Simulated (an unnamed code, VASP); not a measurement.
This is a calculation of N for the unnamed code.

The input input.yaml:

```yaml
crystal:
  lattice:
    - [5.56051766, 0.0, 0.0]
    - [0.0, 5.56051766, 0.0]
    - [0.0, 0.0, 5.56051766]
  atoms:
    - { symbol: "N", position: [0.05739733, 0.44260267, 0.55739733] }
    - { symbol: "N", position: [0.44260267, 0.55739733, 0.05739733] }
    - { symbol: "N", position: [0.55739733, 0.05739733, 0.44260267] }
    - { symbol: "N", position: [0.94260267, 0.94260267, 0.94260267] }
    - { symbol: "N", position: [0.94260267, 0.55739733, 0.44260267] }
    - { symbol: "N", position: [0.55739733, 0.44260267, 0.94260267] }
    - { symbol: "N", position: [0.44260267, 0.94260267, 0.55739733] }
    - { symbol: "N", position: [0.05739733, 0.05739733, 0.05739733] }
hamiltonian:
  xc: lda
  pseudopotentials: { kind: paw }
kpoints:
  mp_grid: { grid: [5, 5, 5] }
scf:
  occupations: { method: fermi_dirac, width: 0.05 }
output:
  forces: true
  stress: true
  eigenvalues: true
relax:
  f_tol: 0.01
  max_steps: 40
  cell: { stress_tol: 0.05 }
```

Potentials or basis: unnamed-code PAW.

Run with:

```console
$ dft run input.yaml --threads 4 --pin off --max-ram 11264MiB --backend cpu --events-out ev --progress --plain --runs-dir out
```

Task: Translate it to VASP 6.6.1. Potentials there: VASP PAW LDA potentials, release 64 (N).

Result: As run (the cutoff follows the program's own potentials):

INCAR

```
SYSTEM = N
ALGO = Normal
EDIFF = 1E-7
EDIFFG = -0.01
ENCUT = 600
GGA = CA
GGA_COMPAT = .FALSE.
IBRION = 2
ISIF = 3
ISMEAR = -1
LASPH = .TRUE.
LCHARG = .FALSE.
LREAL = .FALSE.
LWAVE = .FALSE.
NELM = 120
NELMIN = 4
NSW = 60
PREC = Accurate
SIGMA = 0.05
```

The input KPOINTS:

```
k-points
0
G
  5 5 5
  0 0 0
```

Contents of POSCAR:

```
N
1.0
    5.5605176600      0.0000000000      0.0000000000
    0.0000000000      5.5605176600      0.0000000000
    0.0000000000      0.0000000000      5.5605176600
N
8
Direct
    0.0573973300      0.4426026700      0.5573973300
    0.4426026700      0.5573973300      0.0573973300
    0.5573973300      0.0573973300      0.4426026700
    0.9426026700      0.9426026700      0.9426026700
    0.9426026700      0.5573973300      0.4426026700
    0.5573973300      0.4426026700      0.9426026700
    0.4426026700      0.9426026700      0.5573973300
    0.0573973300      0.0573973300      0.0573973300
```

Potentials or basis: VASP PAW LDA potentials, release 64 (N).

Launch:

```sh
$ cat potpaw_LDA.64/N/POTCAR > POTCAR
$ mpirun -np 1 vasp_std > vasp.out
```

Both were run:

|  | VASP | unnamed code | unnamed code less VASP |
| --- | --- | --- | --- |
| gap on the k mesh at the Fermi level, each at its own relaxed structure (eV) | 6.64 | 6.88 | +0.240 |
| relaxed volume (Å³/atom) | 17.20 | 17.84 | +0.642 |
| relaxed length of the cell vector where the two differ most in proportion (Å) | 5.162 | 5.226 | +0.0634 |

LDA's correlation is that of Perdew and Zunger in VASP and of Perdew and Wang (1992) in the unnamed code.

Noted on VASP's run: the standard files for N, O and F lose accuracy on very short bonds; the volume moved by over 15 %. Noted on the unnamed code's run: the volume moved by over 15 %; odd divisions of the mesh miss points on the zone boundary, where band edges often lie, so the gap on the mesh can be too wide; the plane-wave basis is chosen anew once the cell has moved, so the energies of steps on either side of that aren't comparable.

Time and hardware:

|  | unnamed code | VASP |
| --- | --- | --- |
| wall time | 9.7 s | not given |
| run on | 4 threads | 1 core |
| processor | Arm Neoverse V1 | Intel Xeon 6975P-C (Granite Rapids) |
| launch command | `dft run input.yaml --threads 4 --pin off --max-ram 11264MiB --backend cpu --events-out ev --progress --plain --runs-dir out` | `mpirun -np 1 vasp_std > vasp.out` |

Each run was timed once on a shared host, so it is rough. The unnamed code's time covers its whole relaxation, of 12 steps. The unnamed code was a development build.
